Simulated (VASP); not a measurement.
# Cu in VASP: a series of runs, part 2 of 2

VASP 6.6.1.

### 4 Single point, LDA

INCAR

```
SYSTEM = Cu
ALGO = Normal
DIPOL = 0.5 0.5 0.500
EDIFF = 1E-6
EFIELD = -0.1
ENCUT = 520
GGA = CA
GGA_COMPAT = .FALSE.
IDIPOL = 3
ISIF = 2
ISMEAR = 1
LASPH = .TRUE.
LCHARG = .TRUE.
LDIPOL = .TRUE.
LELF = .TRUE.
LREAL = .FALSE.
LVACPOTAV = .TRUE.
LVHAR = .TRUE.
LWAVE = .FALSE.
NBANDS = 30
NELM = 120
NELMDL = -8
PREC = Accurate
SIGMA = 0.05
```

KPOINTS

```
k-points
0
G
  8 8 1
  0 0 0
```

POSCAR

```
Cu
1.0
    2.5340970000      0.0000000000      0.0000000000
   -1.2670480000      2.1945920000      0.0000000000
    0.0000000000      0.0000000000     20.1688565000
Cu
4
Direct
    0.3333333333      0.6666666667      0.3470697508
    0.6666666667      0.3333333333      0.4490232503
    0.3333333333      0.6666666667      0.5509767497
    0.6666666667      0.3333333333      0.6529302492
```

Potentials or basis: VASP PAW LDA potentials, release 64 (Cu).

Command:

```bash
> cat potpaw_LDA.64/Cu/POTCAR > POTCAR
> mpirun -np 1 vasp_std > vasp.out
```

OUTCAR:

```text
SYSTEM = Cu
   EDIFF = 1E-6
   ENCUT = 520
   GGA = CA
   ISIF = 2
   ISMEAR = 1
   LASPH = .TRUE.
   LREAL = .FALSE.
   NELM = 120
   NELMDL = -8
   PREC = Accurate

 ion  position               nearest neighbor table
   1  0.333  0.667  0.347-   2 2.52   2 2.52   2 2.52
   2  0.667  0.333  0.449-   3 2.52   1 2.52   3 2.52   1 2.52   3 2.52   1 2.52
   3  0.333  0.667  0.551-   2 2.52   4 2.52   2 2.52   4 2.52   2 2.52   4 2.52
   4  0.667  0.333  0.653-   3 2.52   3 2.52   3 2.52

  LATTYP: Found a hexagonal cell.
 ALAT       =     2.5340970000
 C/A-ratio  =     7.9589915066

  Lattice vectors:

 A1 = (   2.5340970000,   0.0000000000,   0.0000000000)
 A2 = (  -1.2670480000,   2.1945920000,   0.0000000000)
 A3 = (   0.0000000000,   0.0000000000,  20.1688565000)

Analysis of symmetry for initial positions (statically):
=====================================================================
 Subroutine PRICEL returns:
 Original cell was already a primitive cell.

 Routine SETGRP: Setting up the symmetry group for a
 hexagonal supercell.

 Subroutine GETGRP returns: Found 12 space group operations
 (whereof 12 operations were pure point group operations)
 out of a pool of 24 trial point group operations.

The static configuration has the point symmetry D_3d.

Analysis of symmetry for dynamics (positions and initial velocities):
=====================================================================
 An external electric field (EFIELD) may reduce the allowed symmetry operations
 Subroutine PRICEL returns:
 Original cell was already a primitive cell.

 Routine SETGRP: Setting up the symmetry group for a
 hexagonal supercell.

 Subroutine GETGRP returns: Found  6 space group operations
 (whereof  6 operations were pure point group operations)
 out of a pool of 24 trial point group operations.

The dynamic configuration has the point symmetry C_3v.

 Subroutine INISYM returns: Found  6 space group operations
 (whereof  6 operations are pure point group operations),
 and found     1 'primitive' translations

----------------------------------------------------------------------------------------

                                     Primitive cell

  volume of cell :     112.1652

  direct lattice vectors                    reciprocal lattice vectors
     2.534097000  0.000000000  0.000000000     0.394617886  0.227832692  0.000000000
    -1.267048000  2.194592000  0.000000000     0.000000000  0.455665563  0.000000000
     0.000000000  0.000000000 20.168856500     0.000000000  0.000000000  0.049581393

  length of vectors
     2.534097000  2.534096423 20.168856500     0.455665460  0.455665563  0.049581393

  position of ions in fractional coordinates (direct lattice)
     0.333333333  0.666666667  0.347069751
     0.666666667  0.333333333  0.449023250
     0.333333333  0.666666667  0.550976750
     0.666666667  0.333333333  0.652930249

  ion indices of the primitive-cell ions
   primitive index   ion index
                 1           1
                 2           2
                 3           3
                 4           4

----------------------------------------------------------------------------------------
[... 30 lines left out ...]
  0.375000 -0.000000  0.000000      6.000000
  0.500000 -0.000000  0.000000      3.000000
  0.125000  0.125000  0.000000      6.000000
  0.250000  0.125000  0.000000     12.000000
  0.375000  0.125000  0.000000     12.000000
  0.250000  0.250000  0.000000      6.000000
  0.375000  0.250000  0.000000      6.000000
   k-points           NKPTS =     10   k-points in BZ     NKDIM =     10   number of bands    NBANDS=     30
   number of dos      NEDOS =    301   number of ions     NIONS =      4
   total plane-waves  NPLWV =  60000
   dimension x,y,z NGX =    20 NGY =   20 NGZ =  150
   dimension x,y,z NGXF=    40 NGYF=   40 NGZF=  300
   ions per type =               4
   NGX,Y,Z   is equivalent  to a cutoff of  13.12, 13.12, 12.36 a.u.
   NGXF,Y,Z  is equivalent  to a cutoff of  26.24, 26.24, 24.73 a.u.
 SYSTEM =  Cu
   PREC   = accura    normal or accurate (medium, high low for compatibility)
   ISTART =      0    job   : 0-new  1-cont  2-samecut
   ICHARG =      2    charge: 1-file 2-atom 10-const
   ISPIN  =      1    spin polarized calculation?
   LNONCOLLINEAR =      F non collinear calculations
   LSORBIT =      F    spin-orbit coupling
   LASPH  =      T    aspherical Exc in radial PAW
   ENCUT  =  520.0 eV  38.22 Ry    6.18 a.u.   4.71  4.71 37.50*2*pi/ulx,y,z
   NELM   =    120;   NELMIN=  2; NELMDL= -8     # of ELM steps
   EDIFF  = 0.1E-05   stopping-criterion for ELM
   LREAL  =      F    real-space projection
   EDIFFG = 0.1E-04   stopping-criterion for IOM
   NSW    =      0    number of steps for IOM
   IBRION =     -1    ionic relax: 0-MD 1-quasi-New 2-CG
   NFREE  =      0    steps in history (QN), initial steepest desc. (CG)
   ISIF   =      2    stress and relaxation
   ISYM   =      2    0-nonsym 1-usesym 2-fastsym
   POTIM  = 0.5000    time-step for ionic-motion
   TEBEG  =    0.0;   TEEND  =   0.0 temperature during run
   PSTRESS=    0.0 pullay stress
   NELECT =      44.0000    total number of electrons
   NUPDOWN=      -1.0000    fix difference up-down
   EMIN   =  10.00;   EMAX   =-10.00  energy-range for DOS
   EFERMI =   0.00;   METHOD = LEGACY
   ISMEAR =     1;   SIGMA  =   0.05  broadening in eV -4-tet -1-fermi 0-gaus
   EFERMI_NEDOS =   21; number of points for ismear=-14 and -15
   IALGO  =     38    algorithm
   IMIX   =      4    mixing-type and parameters
     AMIX     =   0.40;   BMIX     =  1.00
     AMIX_MAG =   1.60;   BMIX_MAG =  1.00
  volume/ion in A,a.u.               =      28.04       189.23
  Fermi-wavevector in a.u.,A,eV,Ry     =   1.198412  2.264671 19.540582  1.436192
  Thomas-Fermi vector in A             =   2.334302
   LORBIT       =      0    0 simple, 1 ext, 2 COOP (PROOUT), +10 PAW based schemes
   GGA     = CA    functional components
   LHFCALC =     F    Hartree Fock is set to
   AEXX    =    0.0000 exact exchange contribution
   IVDW    =     0    specifies the selected vdW correction
   LEPSILON=     F    determine dielectric tensor
   LRPA    =     F    only Hartree local field effects (RPA)
 non-spin polarized calculation
 Methfessel and Paxton  Order N= 1 SIGMA  =   0.05
  energy-cutoff  :      520.00
  volume of cell :      112.17
 maximum number of plane-waves:      3039
 NGX is ok and might be reduce to    20

 dipolmoment           0.000000      0.000000      0.137814 electrons x Angstroem

 number of electron      43.9999978 magnetization

 dipolmoment           0.000000      0.000000     -0.028559 electrons x Angstroem

 Free energy of the ion-electron system (eV)
  ---------------------------------------------------
  ext. energy  EPLUGINS =         0.00000000
  ---------------------------------------------------
  free energy    TOTEN  =       -17.42349636 eV

  energy without entropy =      -17.42158732  energy(sigma->0) =      -17.42286001

 E-fermi :   0.0398     XC(G=0):  -6.3813

 val. band max:        0.0215172737   @ k =   0.2500   0.2500   0.0000
 cond. band min:       0.1889956223   @ k =   0.5000  -0.0000   0.0000
 fundamental gap:      0.1674783486
 Fermi energy:         0.0398462251

 k-point     1 :       0.0000    0.0000    0.0000
  band No.  band energies     occupation
      1      -8.9585      2.00000
      2      -7.6826      2.00000
      3      -5.9821      2.00000
      4      -5.1569      2.00000
      5      -3.0188      2.00000
      6      -3.0122      2.00000
[... 319 lines left out ...]
     29       8.0736      0.00000
     30       8.4052      0.00000

------------------------ aborting loop because EDIFF is reached ----------------------------------------

  FORCE on cell =-STRESS in cart. coord.  units (eV):
  Direction    XX          YY          ZZ          XY          YZ          ZX
  --------------------------------------------------------------------------------------
  -------------------------------------------------------------------------------------
  Total       -3.4893418     -3.4893406     -1.6317688     -0.0000008      0.0000000     -0.0000000
  in kB      -49.8420378    -49.8420206    -23.3083165     -0.0000114      0.0000000     -0.0000000
  external PRESSURE =     -40.9974583 kB  Pullay stress =       0.0000000 kB

 VOLUME and BASIS-vectors are now :
 -----------------------------------------------------------------------------
  energy-cutoff  :      520.00
  volume of cell :      112.17
      direct lattice vectors                 reciprocal lattice vectors
     2.534097000  0.000000000  0.000000000     0.394617886  0.227832692  0.000000000
    -1.267048000  2.194592000  0.000000000     0.000000000  0.455665563  0.000000000
     0.000000000  0.000000000 20.168856500     0.000000000  0.000000000  0.049581393

 POSITION                                       TOTAL-FORCE (eV/Angst)
 -----------------------------------------------------------------------------------
      0.00000      1.46306      7.00000        -0.000000     -0.000000      0.234097
      1.26705      0.73153      9.05629        -0.000000      0.000000      0.083055
      0.00000      1.46306     11.11257         0.000000      0.000000     -0.080244
      1.26705      0.73153     13.16886         0.000000      0.000000     -0.236908
 -----------------------------------------------------------------------------------
    total drift:                               -0.000000      0.000000      0.000238

  FREE ENERGIE OF THE ION-ELECTRON SYSTEM (eV)
  ---------------------------------------------------
  free  energy   TOTEN  =       -17.4234963607 eV

  energy  without entropy=      -17.4215873190  energy(sigma->0) =      -17.42286001

 vacuum level on the upper side and lower side of the slab         5.702         4.980
```

stdout:

```text
POSCAR found type information on POSCAR Cu
 POSCAR found :  1 types and       4 ions
 scaLAPACK will be used
 LDA part: xc-table for (Slater(with rela. corr.)+CA(PZ))
 , standard interpolation
 POSCAR, INCAR and KPOINTS ok, starting setup
 FFT: planning ... GRIDC
 FFT: planning ... GRID_SOFT
 FFT: planning ... GRID
 WAVECAR not read
 entering main loop
 -----------------------------------------------------------------------------
|                                                                             |
|           W    W    AA    RRRRR   N    N  II  N    N   GGGG   !!!           |
|           W    W   A  A   R    R  NN   N  II  NN   N  G    G  !!!           |
|           W    W  A    A  R    R  N N  N  II  N N  N  G       !!!           |
|           W WW W  AAAAAA  RRRRR   N  N N  II  N  N N  G  GGG   !            |
|           WW  WW  A    A  R   R   N   NN  II  N   NN  G    G                |
|           W    W  A    A  R    R  N    N  II  N    N   GGGG   !!!           |
|                                                                             |
|     Did not find any points to average over, which means that no vacuum     |
|     field-free region was found. Please increase the size of  your cell     |
|     in the dimension of the dipole correction to obtain accurate            |
|     workfunction values.                                                    |
|                                                                             |
 -----------------------------------------------------------------------------
```

Wall time 36 s (1 thread of Intel Xeon 8481C, shared host); peak memory 0.2 GiB.

Results:

```
Free energy            : -17.4235 eV
Largest force          : 0.237 eV/Å
Band gap on the k mesh : zero (bands 22 and 23 overlap by 4.55 eV)
```

Forces on the atoms (eV/Å):
```
Cu   0.000  0.000  0.234
Cu   0.000  0.000  0.083
Cu   0.000  0.000 -0.080
Cu   0.000  0.000 -0.237
```

### 5 Summary

```tsv
electric field (eV/Å)	gap on the mesh (eV)	largest force (eV/Å)
-0.2 eV/Å	none	0.24
-	none	0.24
-0.1 eV/Å	none	0.24
```

Alike in all rows: task single point; level LDA; potentials or basis VASP PAW LDA potentials, release 64 (Cu); no spin polarisation; cell as given; k mesh 8 × 8 × 1; cutoff (eV) 520; smearing methfessel-paxton 0.05 eV.

Absolute energies hang on the potentials; compare differences alone.

The gap in the log of VASP goes by the Fermi energy; the results here count the filled bands.